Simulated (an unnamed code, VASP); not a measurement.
## HfO2: VASP beside the unnamed code

```
Hf O
1.0
     5.06750    0.00001    0.00001
     0.00001    5.06750    0.00001
     0.00001    0.00001    5.06750
Hf O
4 8
Direct
  0.99578 0.99578 0.99578
  0.99578 0.49578 0.49578
  0.49578 0.99578 0.49578
  0.49578 0.49578 0.99578
  0.27275 0.27275 0.27275
  0.22543 0.22543 0.76614
  0.22543 0.76614 0.22543
  0.27274 0.71883 0.71883
  0.76614 0.22543 0.22543
  0.71883 0.27274 0.71883
  0.71883 0.71883 0.27274
  0.76613 0.76613 0.76613
```

Alike in both runs: functional PBEsol; k mesh 4 × 4 × 4; no spin polarisation.

The unnamed code relaxed the structure, and its values are those at the end. VASP's run is a single point on that final structure, the one shown.

|  | VASP | unnamed code |
| --- | --- | --- |
| version | VASP 6.6.1 | unnamed code |
| potentials or method | VASP PAW PBE potentials, release 64 (Hf_pv, O) | scalar-relativistic, plane waves, PAW |
| plane-wave cutoff (eV) | 520 | 560 |
| occupations | gaussian, width 0.01 eV | fixed |
| valence electrons in the cell | 88 | 152 |

VASP gave:

```
gap on the k mesh at the Fermi level (eV) : 4.32
least direct gap on the mesh (eV)         : 4.37
pressure (GPa)                            : -3.4
rms of the force components (eV/Å)        : 0.005
```

Task: What did the unnamed code give for the same quantities?

Result: gap on the k mesh at the Fermi level (eV): 4.32; least direct gap on the mesh (eV): 4.37; pressure (GPa): 0.0; rms of the force components (eV/Å): 0.000.

VASP's potentials were made for PBE, not for PBEsol. VASP's potentials hold 88 valence electrons a cell and the unnamed code's 152, so a difference there can come from the potentials and not from the codes.

Spin-orbit coupling is off throughout.

Run times:

|  | VASP | unnamed code |
| --- | --- | --- |
| wall time | not given | 130 s |
| run on | 1 core | 4 threads |
| processor | Intel Xeon Platinum 8259CL (Skylake/Cascade Lake) | Intel Xeon Platinum 8259CL (Skylake/Cascade Lake) |
| launch command | `mpirun -np 1 vasp_std > vasp.out` | `dft run input.yaml --threads 4 --pin off --max-ram 8192MiB --backend cpu --events-out ev --progress --plain --runs-dir out` |

Each time is that of a single run on a shared host, so it is rough. The unnamed code's time covers its whole relaxation, of 11 steps. The unnamed code was a development build.
